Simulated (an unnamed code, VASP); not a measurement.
## SiN: VASP beside the unnamed code

```xyz
4
Lattice="2.5738 0.0000 0.0000 -1.2869 2.2290 0.0000 0.0000 0.0000 4.4363" Properties=species:S:1:pos:R:3 pbc="T T T"
Si    1.2869    0.7430    3.3272
Si    0.0000    1.4860    1.1091
N     0.0000    0.0000    0.0000
N     0.0000    0.0000    2.2182
```

Alike in both runs: task relaxation of cell and atoms; functional PBEsol; k mesh 12 × 12 × 4; occupations gaussian, width 0.1 eV; no spin polarisation.

|  | VASP | unnamed code |
| --- | --- | --- |
| version | VASP 6.6.1 | unnamed code |
| potentials or method | VASP PAW PBE potentials, release 64 (Si, N), cutoff 600 eV | scalar-relativistic, plane waves, PAW |
| valence electrons in the cell | 18 | 18 |

The unnamed code gave:

```
gap on the k mesh at the Fermi level, each at its own relaxed structure (eV) : none
relaxed volume (Å³/atom)                                                     : 8.43
relaxed cell length with the largest relative difference (Å)                 : 5.283
```

Estimate VASP's values.

gap on the k mesh at the Fermi level, each at its own relaxed structure (eV): none; relaxed volume (Å³/atom): 8.42; relaxed cell length with the largest relative difference (Å): 5.279.

VASP's potentials were made for PBE, not for PBEsol. A gap of «none» marks a metal or a gap that the smearing closes.

Noted on VASP's run: the volume moved by over 15 %.

Cost of the runs:

- unnamed code: 13 s of wall time on 1 thread of an Arm Neoverse V2, started by `dft run input.yaml --threads 1 --pin off --max-ram 2560MiB --backend cpu --events-out ev --progress --plain --runs-dir out`.

Each time is that of a single run on a shared host, so it is rough. The unnamed code's time covers its whole relaxation, of 11 steps. The unnamed code was a development build.
